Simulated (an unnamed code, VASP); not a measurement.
Two plane-wave programs on Pb2Se

```xyz
6
Lattice="5.8325 0.0000 0.0000 0.0000 5.8325 0.0000 0.0000 0.0000 5.8325" Properties=species:S:1:pos:R:3 pbc="T T T"
Pb    1.4581    1.4581    1.4581
Pb    1.4581    4.3744    4.3744
Pb    4.3744    4.3744    1.4581
Pb    4.3744    1.4581    4.3744
Se    0.0000    0.0000    0.0000
Se    2.9163    2.9163    2.9163
```

Alike in both runs: task relaxation of cell and atoms; functional PBE; k mesh 4 × 4 × 4; occupations gaussian, width 0.1 eV; no spin polarisation.

|  | VASP | unnamed code |
| --- | --- | --- |
| version | VASP 6.6.1 | unnamed code |
| potentials or method | VASP PAW PBE potentials, release 64 (Pb_d, Se), cutoff 600 eV | scalar-relativistic, plane waves, PAW |
| valence electrons in the cell | 68 | 88 |

VASP gave:

```
gap on the k mesh at the Fermi level, each at its own relaxed structure (eV)  : none
relaxed volume (Å³/atom)                                                      : 46.78
relaxed length of the cell vector where the two differ most in proportion (Å) : 6.547
```

Problem. Estimate the unnamed code's values.

Solution. gap on the k mesh at the Fermi level, each at its own relaxed structure (eV): none; relaxed volume (Å³/atom): 46.65; relaxed length of the cell vector where the two differ most in proportion (Å): 6.541.

A gap of «none» marks a metal or a gap that the smearing closes. VASP's potentials hold 68 valence electrons a cell and the unnamed code's 88, so a difference there can come from the potentials and not from the codes.

Neither program's run includes spin-orbit coupling. Noted on VASP's run: the volume moved by over 15 %.

Time and hardware:

|  | VASP | unnamed code |
| --- | --- | --- |
| wall time | not given | 46 s |
| run on | 1 core | 1 thread |
| processor | Intel Xeon Platinum 8488C (Sapphire Rapids) | Arm Neoverse V1 |
| launch command | `mpirun -np 1 vasp_std > vasp.out` | `dft run input.yaml --threads 1 --pin off --max-ram 2560MiB --backend cpu --events-out ev --progress --plain --runs-dir out` |

Each run was timed once on a shared host, so it is rough. The unnamed code's time covers its whole relaxation, of 5 steps. The unnamed code was a development build.
